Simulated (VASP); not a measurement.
# AlB2As3 (I4/mmm) in VASP: a series of runs

Runs on AlB2As3. Level: PBE. Tasks: single point, relaxation of cell and atoms.

Program: VASP 6.6.1. These are calculated values, not measurements. Logs are shortened: lines on timing, memory, paths and dates and some standing lists are left out, and cuts for length are marked.

**1. The cell of the first run**

Symmetry: I4/mmm, No. 139, tetragonal system. The conventional cell has a = 4.506 Å, b = 4.506 Å, c = 8.898 Å, α = 90.00°, β = 90.00°, γ = 90.00°. Within 3.0 Å of Al (site symmetry 4/mmm) lie 4 B at 2.25 Å. B (site symmetry mmm) has 4 As at 2.22 to 2.25 Å and 2 Al at 2.25 Å within 2.9 Å. As (site symmetry -4m2) has 2 B at 2.22 Å within 2.9 Å. Within 3.0 Å of As (site symmetry 4/mmm) lie 4 B at 2.25 Å.

The cell was generated, and may not be a known phase.

**2. Single point, PBE**

Input file INCAR:

```
SYSTEM = AlB2As3
  ALGO = Normal
  EDIFF = 1E-6
  ENCUT = 520
  GGA = PE
  ISIF = 2
  ISMEAR = 0
  LASPH = .TRUE.
  LCHARG = .FALSE.
  LREAL = .FALSE.
  LWAVE = .FALSE.
  NBANDS = 21
  NELM = 60
  PREC = Accurate
  SIGMA = 0.1
```

Input file KPOINTS:

```
k-points
0
G
  4 4 4
  0 0 0
```

Input file POSCAR:

```
AlB2As3
1.0
   -2.2531583207      2.2531583207      4.4488958498
    2.2531583207     -2.2531583207      4.4488958498
    2.2531583207      2.2531583207     -4.4488958498
Al B As
1 2 3
Direct
    0.0000000000      0.0000000000      0.0000000000
    0.5000000000      0.0000000000      0.5000000000
    0.0000000000      0.5000000000      0.5000000000
    0.7500000000      0.2500000000      0.5000000000
    0.2500000000      0.7500000000      0.5000000000
    0.5000000000      0.5000000000      0.0000000000
```

Potentials or basis: VASP PAW PBE potentials, release 64 (Al, B, As).

Command:

```console
cat potpaw_PBE.64/Al/POTCAR potpaw_PBE.64/B/POTCAR potpaw_PBE.64/As/POTCAR > POTCAR
mpirun -np 1 vasp_std > vasp.out
```

OUTCAR:

```text
SYSTEM = AlB2As3
   EDIFF = 1E-6
   ENCUT = 520
   GGA = PE
   ISIF = 2
   ISMEAR = 0
   LASPH = .TRUE.
   LREAL = .FALSE.
   NELM = 60
   PREC = Accurate

 ion  position               nearest neighbor table
   1  0.000  0.000  0.000-   2 2.25   3 2.25   3 2.25   2 2.25
   2  0.500  0.000  0.500-   4 2.22   5 2.22   1 2.25   6 2.25   6 2.25   1 2.25
   3  0.000  0.500  0.500-   4 2.22   5 2.22   1 2.25   6 2.25   1 2.25   6 2.25
   4  0.750  0.250  0.500-   2 2.22   3 2.22
   5  0.250  0.750  0.500-   2 2.22   3 2.22
   6  0.500  0.500  0.000-   2 2.25   3 2.25   2 2.25   3 2.25

  LATTYP: Found a body centered tetragonal cell.
 ALAT       =     4.5063166414
 C/A-ratio  =     1.9745154208

  Lattice vectors:

 A1 = (  -2.2531583207,   2.2531583207,   4.4488958498)
 A2 = (   2.2531583207,  -2.2531583207,   4.4488958498)
 A3 = (   2.2531583207,   2.2531583207,  -4.4488958498)

Analysis of symmetry for initial positions (statically):
=====================================================================
 Subroutine PRICEL returns:
 Original cell was already a primitive cell.

 Routine SETGRP: Setting up the symmetry group for a
 body centered tetragonal supercell.

 Subroutine GETGRP returns: Found 16 space group operations
 (whereof 16 operations were pure point group operations)
 out of a pool of 16 trial point group operations.

The static configuration has the point symmetry D_4h.

Analysis of symmetry for dynamics (positions and initial velocities):
=====================================================================
 Subroutine PRICEL returns:
 Original cell was already a primitive cell.

 Routine SETGRP: Setting up the symmetry group for a
 body centered tetragonal supercell.

 Subroutine GETGRP returns: Found 16 space group operations
 (whereof 16 operations were pure point group operations)
 out of a pool of 16 trial point group operations.

The dynamic configuration has the point symmetry D_4h.

 Subroutine INISYM returns: Found 16 space group operations
 (whereof 16 operations are pure point group operations),
 and found     1 'primitive' translations

----------------------------------------------------------------------------------------

                                     Primitive cell

  volume of cell :      90.3432

  direct lattice vectors                    reciprocal lattice vectors
    -2.253158321  2.253158321  4.448895850     0.000000000  0.221910727  0.112387437
     2.253158321 -2.253158321  4.448895850     0.221910727  0.000000000  0.112387437
     2.253158321  2.253158321 -4.448895850     0.221910727  0.221910727  0.000000000

  length of vectors
     5.472304736  5.472304736  5.472304736     0.248747475  0.248747475  0.313829159

  position of ions in fractional coordinates (direct lattice)
     0.000000000  0.000000000  0.000000000
     0.500000000  0.000000000  0.500000000
     0.000000000  0.500000000  0.500000000
     0.750000000  0.250000000  0.500000000
     0.250000000  0.750000000  0.500000000
     0.500000000  0.500000000  0.000000000

  ion indices of the primitive-cell ions
   primitive index   ion index
                 1           1
                 2           2
                 3           3
                 4           4
                 5           5
                 6           6

----------------------------------------------------------------------------------------

 KPOINTS: k-points

Automatic generation of k-mesh.
 Grid dimensions read from file:
 generate k-points for:    4    4    4

 Generating k-lattice:

  Cartesian coordinates                     Fractional coordinates (reciprocal lattice)
     0.000000000  0.055477682  0.028096859     0.250000000 -0.000000000  0.000000000
     0.055477682  0.000000000  0.028096859    -0.000000000  0.250000000  0.000000000
     0.055477682  0.055477682  0.000000000     0.000000000  0.000000000  0.250000000

  Length of vectors
     0.062186869  0.062186869  0.078457290

  Shift w.r.t. Gamma in fractional coordinates (k-lattice)
     0.000000000  0.000000000  0.000000000

[... 43 lines left out ...]
   NGX = 21   NGY = 21   NGZ = 21

 number of electron      23.9999998 magnetization

 Free energy of the ion-electron system (eV)
  ---------------------------------------------------
  ext. energy  EPLUGINS =         0.00000000
  ---------------------------------------------------
  free energy    TOTEN  =       -27.27027311 eV

  energy without entropy =      -27.25173644  energy(sigma->0) =      -27.26100478

 E-fermi :   6.2844     XC(G=0): -10.6849

 val. band max:        6.2657896846   @ k =   0.5000   0.5000   0.2500
 cond. band min:       6.2890616334   @ k =   0.5000  -0.0000   0.0000
 fundamental gap:      0.0232719488
 Fermi energy:         6.2844418871

 k-point     1 :       0.0000    0.0000    0.0000
  band No.  band energies     occupation
      1      -8.3497      2.00000
      2      -3.4300      2.00000
      3      -3.1997      2.00000
      4      -0.5801      2.00000
      5      -0.2484      2.00000
      6       0.6875      2.00000
[... 13 lines left out ...]
     20      11.7940      0.00000
     21      16.5812      0.00000

 k-point     2 :       0.2500   -0.0000    0.0000
  band No.  band energies     occupation
      1      -7.8816      2.00000
      2      -4.3236      2.00000
      3      -3.7048      2.00000
      4      -1.7241      2.00000
      5       0.1311      2.00000
      6       0.8230      2.00000
[... 13 lines left out ...]
     20      12.9443      0.00000
     21      13.7477      0.00000

 k-point     3 :       0.5000   -0.0000    0.0000
  band No.  band energies     occupation
      1      -6.9203      2.00000
      2      -5.8309      2.00000
      3      -3.9835      2.00000
      4      -2.2172      2.00000
      5       0.4081      2.00000
      6       1.1090      2.00000
[... 13 lines left out ...]
     20      14.1519      0.00000
     21      14.6007      0.00000
[... 193 lines left out ...]
 k-point    12 :      -0.2500   -0.2500    0.2500
  band No.  band energies     occupation
      1      -7.9433      2.00000
      2      -4.7454      2.00000
      3      -3.7892      2.00000
      4       0.1927      2.00000
      5       0.1927      2.00000
      6       0.1980      2.00000
[... 13 lines left out ...]
     20      13.3412      0.00000
     21      13.3412      0.00000

 k-point    13 :       0.5000    0.5000    0.5000
  band No.  band energies     occupation
      1      -6.9884      2.00000
      2      -6.3857      2.00000
      3      -4.0475      2.00000
      4      -0.1384      2.00000
      5      -0.1384      2.00000
      6       0.1742      2.00000
[... 13 lines left out ...]
     20      11.0252      0.00000
     21      11.0252      0.00000

------------------------ aborting loop because EDIFF is reached ----------------------------------------

  FORCE on cell =-STRESS in cart. coord.  units (eV):
  Direction    XX          YY          ZZ          XY          YZ          ZX
  --------------------------------------------------------------------------------------
  -------------------------------------------------------------------------------------
  Total        0.0051323      0.0051323      0.0490022      0.0000000      0.0000000      0.0000000
  in kB        0.0910180      0.0910180      0.8690211      0.0000000      0.0000000      0.0000000
  external PRESSURE =       0.3503523 kB  Pullay stress =       0.0000000 kB

 VOLUME and BASIS-vectors are now :
 -----------------------------------------------------------------------------
  energy-cutoff  :      520.00
  volume of cell :       90.34
      direct lattice vectors                 reciprocal lattice vectors
    -2.253158321  2.253158321  4.448895850     0.000000000  0.221910727  0.112387437
     2.253158321 -2.253158321  4.448895850     0.221910727  0.000000000  0.112387437
     2.253158321  2.253158321 -4.448895850     0.221910727  0.221910727  0.000000000

 POSITION                                       TOTAL-FORCE (eV/Angst)
 -----------------------------------------------------------------------------------
      0.00000      0.00000      0.00000        -0.000000      0.000000     -0.000000
      0.00000      2.25316      0.00000        -0.000000      0.000000     -0.000000
      2.25316      0.00000      0.00000        -0.000000      0.000000     -0.000000
      0.00000      2.25316      2.22445        -0.000000      0.000000      0.000000
      2.25316      0.00000      2.22445         0.000000     -0.000000      0.000000
      0.00000      0.00000      4.44890        -0.000000      0.000000     -0.000000
 -----------------------------------------------------------------------------------
    total drift:                                0.000000      0.000000      0.000000

  FREE ENERGIE OF THE ION-ELECTRON SYSTEM (eV)
  ---------------------------------------------------
  free  energy   TOTEN  =       -27.2702731101 eV

  energy  without entropy=      -27.2517364438  energy(sigma->0) =      -27.26100478
```

Wall time 22 s (1 thread of AMD EPYC 9R45 (Zen 5), shared host); peak memory 0.22 GiB.

Results:

- Free energy: -27.2703 eV
- Pressure: 0.0 GPa
- Band gap on the k mesh: zero (bands 12 and 13 overlap by 1.91 eV)

Levels at points of the mesh, in eV from the Fermi level:
| k point | band 10 | band 11 | band 12 | band 13 | band 14 | band 15 |
| --- | --- | --- | --- | --- | --- | --- |
| (0.00, 0.00, 0.00) | -3.17 | -1.42 | -1.42 | -0.52 | 1.96 | 3.78 |
| (0.50, 0.00, 0.00) | -1.64 | -1.33 | -0.60 | -0.49 | 0.00 | 2.11 |
| (0.50, 0.50, 0.00) | -0.57 | 0.39 | 1.39 | 1.92 | 2.89 | 3.01 |
| (0.50, 0.50, 0.50) | -1.29 | -0.16 | 0.03 | 0.03 | 1.01 | 1.67 |

Caveat: the k points lie up to 0.39 Å⁻¹ apart, too coarse for converged energies and pressures of a metal.

**3. Single point, PBE**

This run uses another cell than the first one, of 19.28 Å³/atom.

Input file INCAR:

```
PREC     = Accurate       # precision mode
ENCUT    = 520            # plane-wave cutoff, eV
EDIFF    = 1E-6           # SCF threshold, eV
ISMEAR   = 0              # smearing method
SIGMA    = 0.1            # smearing width, eV
LREAL    = F              # projectors in reciprocal space
LASPH    = T              # aspherical terms in the spheres
NELM     = 80             # most SCF steps
ALGO     = Normal         # electronic algorithm
ISIF     = 2              # what is computed and relaxed
LWAVE    = F              # write WAVECAR
LCHARG   = T              # write CHGCAR
GGA      = PE             # functional
LELF     = T              # ELF
LVHAR    = T            
NBANDS   = 21             # bands
```

Input file KPOINTS:

```
Automatic mesh
0
Gamma
  4 4 4
```

POSCAR: that of step 2 with these lines changed.

```diff
@@ -2,5 +2,5 @@
 1.0
-   -2.2531583207      2.2531583207      4.4488958498
-    2.2531583207     -2.2531583207      4.4488958498
-    2.2531583207      2.2531583207     -4.4488958498
+   -2.8849252800      2.8849252800      3.4746200800
+    2.8849252800     -2.8849252800      3.4746200800
+    2.8849252800      2.8849252800     -3.4746200800
 Al B As
```

Potentials or basis: VASP PAW PBE potentials, release 64 (Al, B, As).

Command:

```console
cat potpaw_PBE.64/Al/POTCAR potpaw_PBE.64/B/POTCAR potpaw_PBE.64/As/POTCAR > POTCAR
mpirun -np 1 vasp_std > vasp.out
```

Run time: 22 s. Hardware: 1 thread of AMD EPYC 9R45 (Zen 5), shared host; peak memory 0.21 GiB.

The run converged. Its results:

| Property | Result |
| --- | --- |
| Free energy | -22.5971 eV |
| Pressure | 7.2 GPa |
| Band gap on the k mesh | zero (bands 12 and 13 overlap by 2.38 eV) |

Stress tensor (GPa, compression positive):
```
-2.92  0.00  0.00
 0.00 -2.92  0.00
 0.00  0.00 27.54
```

Levels at points of the mesh, in eV from the Fermi level:
```
           k point  band 8  band 9  band 10  band 11  band 12  band 13  band 14  band 15  band 16  band 17
(0.00, 0.00, 0.00)   -3.35   -3.35    -3.10    -2.63    -2.63    -1.84     0.40     2.80     2.80     2.85
(0.50, 0.00, 0.00)   -4.40   -3.03    -1.28    -0.73    -0.03     0.50     0.87     1.71     2.49     3.48
(0.50, 0.50, 0.00)   -3.72   -1.88    -1.20    -0.59    -0.57    -0.45     1.20     1.25     1.59     2.33
(0.50, 0.50, 0.50)   -2.84   -1.82    -1.65    -1.65    -0.97    -0.97     1.29     2.84     2.84     3.96
```

Caveat: the stress differs along the axes, from -3 to 28 GPa.

**4. Single point, PBE**

This run uses another cell than the first one, of 15.09 Å³/atom.

Input file INCAR:

```
PREC = Accurate ; ENCUT = 520
EDIFF = 1E-6 ; ISMEAR = 0
SIGMA = 0.1 ; LREAL = False
LASPH = True ; NELM = 80
ALGO = Normal ; ISIF = 2
LWAVE = False ; LCHARG = True
GGA = PE ; LELF = True
LVHAR = True ; NBANDS = 21
```

Input file KPOINTS:

```
regular mesh
0
Gamma
  6 6 6
```

POSCAR: that of step 3 with these lines changed.

```diff
@@ -2,5 +2,5 @@
 1.0
-   -2.8849252800      2.8849252800      3.4746200800
-    2.8849252800     -2.8849252800      3.4746200800
-    2.8849252800      2.8849252800     -3.4746200800
+   -2.2734454770      2.2734454770      4.3788034061
+    2.2734454770     -2.2734454770      4.3788034061
+    2.2734454770      2.2734454770     -4.3788034061
 Al B As
```

Command:

```console
cat potpaw_PBE.64/Al/POTCAR potpaw_PBE.64/B/POTCAR potpaw_PBE.64/As/POTCAR > POTCAR
mpirun -np 1 vasp_std > vasp.out
```

Run time: 37 s. Hardware: 1 thread of AMD EPYC 9R45 (Zen 5), shared host; peak memory 0.23 GiB.

It converged, with:

```yaml
Free_energy: -26.9822 eV
Pressure: 0.1 GPa
Band_gap_on_the_k_mesh: zero (bands 12 and 13 overlap by 1.95 eV)
```

Stress tensor (GPa, compression positive):
```
0.15 0.00 0.00
0.00 0.15 0.00
0.00 0.00 0.06
```

Levels at points of the mesh, in eV from the Fermi level:
```
           k point  band 10  band 11  band 12  band 13  band 14  band 15
(0.00, 0.00, 0.00)    -3.29    -1.67    -1.67    -0.75     1.53     3.72
(0.50, 0.00, 0.00)    -1.70    -1.49    -0.56    -0.55    -0.04     1.86
(0.50, 0.50, 0.00)    -0.58     0.08     1.20     1.81     2.58     3.18
(0.50, 0.50, 0.50)    -1.34    -0.12     0.02     0.02     0.81     1.39
```

**5. Relaxation of cell and atoms, PBE**

This run uses another cell than the first one, of 19.28 Å³/atom.

Input file INCAR:

```
SYSTEM = AlB2As3
PREC     = Accurate       ! precision mode
ENCUT    = 600            ! plane-wave cutoff, eV
EDIFF    = 1E-6           ! SCF threshold, eV
ISMEAR   = 0              ! smearing method
SIGMA    = 0.1            ! smearing width, eV
LREAL    = .FALSE.        ! projectors in reciprocal space
LASPH    = .TRUE.         ! aspherical terms in the spheres
NELM     = 100            ! most SCF steps
ALGO     = Normal         ! electronic algorithm
ISIF     = 3              ! what is computed and relaxed
LWAVE    = .FALSE.        ! write WAVECAR
LCHARG   = .FALSE.        ! write CHGCAR
GGA      = PE             ! functional
IBRION   = 2              ! ionic algorithm
NSW      = 90             ! ionic steps
EDIFFG   = -0.04          ! ionic threshold
```

Input file KPOINTS:

```
Automatic mesh
0
G
  4 4 4
  0 0 0
```

POSCAR: that of step 4 with these lines changed.

```diff
@@ -2,5 +2,5 @@
 1.0
-   -2.2734454770      2.2734454770      4.3788034061
-    2.2734454770     -2.2734454770      4.3788034061
-    2.2734454770      2.2734454770     -4.3788034061
+   -2.8849252800      2.8849252800      3.4746200800
+    2.8849252800     -2.8849252800      3.4746200800
+    2.8849252800      2.8849252800     -3.4746200800
 Al B As
```

Command:

```console
cat potpaw_PBE.64/Al/POTCAR potpaw_PBE.64/B/POTCAR potpaw_PBE.64/As/POTCAR > POTCAR
mpirun -np 1 vasp_std > vasp.out
```

Run time: 3.8 min. Hardware: 1 thread of AMD EPYC 9R45 (Zen 5), shared host; peak memory 0.32 GiB.

Results (log left out):

| Item | Value |
| --- | --- |
| Free energy | -27.2717 eV |
| Relaxed volume | 15.05 Å³/atom |
| Relaxed cell | a = 5.470 Å, b = 5.470 Å, c = 5.470 Å, α = 131.35°, β = 131.35°, γ = 71.26° |
| Space group after relaxing (to 0.1 Å) | I4/mmm (No. 139) |
| Energy gained by relaxing | 778.7 meV/atom |
| Ionic steps | 12 |
| Pressure after relaxing | 0.1 GPa |
| Band gap on the k mesh | zero (bands 12 and 13 overlap by 1.91 eV) |

Stress tensor (GPa, compression positive):
```
0.02 0.00 0.00
0.00 0.02 0.00
0.00 0.00 0.22
```

Step by step:
```csv
step,energy change (eV),largest force (eV/Å),pressure (GPa),volume (Å³)
1,0.0000,0.0000,7.23,115.67
2,-1.3706,0.0000,-7.94,129.66
3,-1.3695,0.0000,-7.50,129.15
4,-2.6322,0.0000,-9.61,115.79
5,-3.9100,0.0000,14.84,81.77
6,-4.2017,0.0000,-7.80,100.40
7,-4.6690,0.0000,-0.70,91.01
8,-4.6658,0.0000,-1.48,91.77
9,-4.6657,0.0000,-0.18,90.44
10,-4.6688,0.0000,-0.82,91.12
11,-4.6718,0.0000,0.43,89.99
12,-4.6723,0.0000,0.09,90.29
```

Final structure:
```
Al B As
1.0
    -2.25330    2.25330    4.44578
     2.25330   -2.25330    4.44578
     2.25330    2.25330   -4.44578
Al B As
1 2 3
Direct
  0.00000 0.00000 0.00000
  0.50000 0.00000 0.50000
  0.00000 0.50000 0.50000
  0.75000 0.25000 0.50000
  0.25000 0.75000 0.50000
  0.50000 0.50000 0.00000
```

Levels at points of the mesh, in eV from the Fermi level:
```tsv
k point	band 10	band 11	band 12	band 13	band 14	band 15
(0.00, 0.00, 0.00)	-3.17	-1.42	-1.42	-0.53	1.95	3.78
(0.50, 0.00, 0.00)	-1.64	-1.33	-0.59	-0.49	0.00	2.11
(0.50, 0.50, 0.00)	-0.57	0.38	1.38	1.92	2.89	3.02
(0.50, 0.50, 0.50)	-1.29	-0.16	0.03	0.03	1.01	1.66
```

Caveat: the volume moved by over 15 % at a fixed basis, so the end points are rough.

**6. Summary**

| task | cell | k mesh | cutoff (eV) | gap on the mesh (eV) | pressure (GPa) |
| --- | --- | --- | --- | --- | --- |
| single point | a = 5.472 Å, angles 131.4, 131.4, 71.2°, 6 atoms | 4 × 4 × 4 | 520 | none | 0.0 |
| single point | a = 5.359 Å, angles 114.9, 114.9, 99.2°, 6 atoms | 4 × 4 × 4 | 520 | none | 7.2 |
| single point | a = 5.432 Å, angles 130.5, 130.5, 72.6°, 6 atoms | 6 × 6 × 6 | 520 | none | 0.1 |
| relaxation of cell and atoms | relaxed from a = 5.359 Å, angles 114.9, 114.9, 99.2°, 6 atoms | 4 × 4 × 4 | 600 | none | 0.1 |

Alike in all rows: level PBE; potentials or basis VASP PAW PBE potentials, release 64 (Al, B, As); no spin polarisation; smearing gaussian 0.1 eV.

Caveats: some runs use coarse meshes; the stress differs along the axes, from -3 to 28 GPa (at least some runs); the volume moved by over 15 % at a fixed basis, so the end points are rough (at least some runs).

Total energies depend on the potentials used, so only differences within one code and one set of settings carry meaning.

The gap in the log of VASP goes by the Fermi energy; the results here count the filled bands.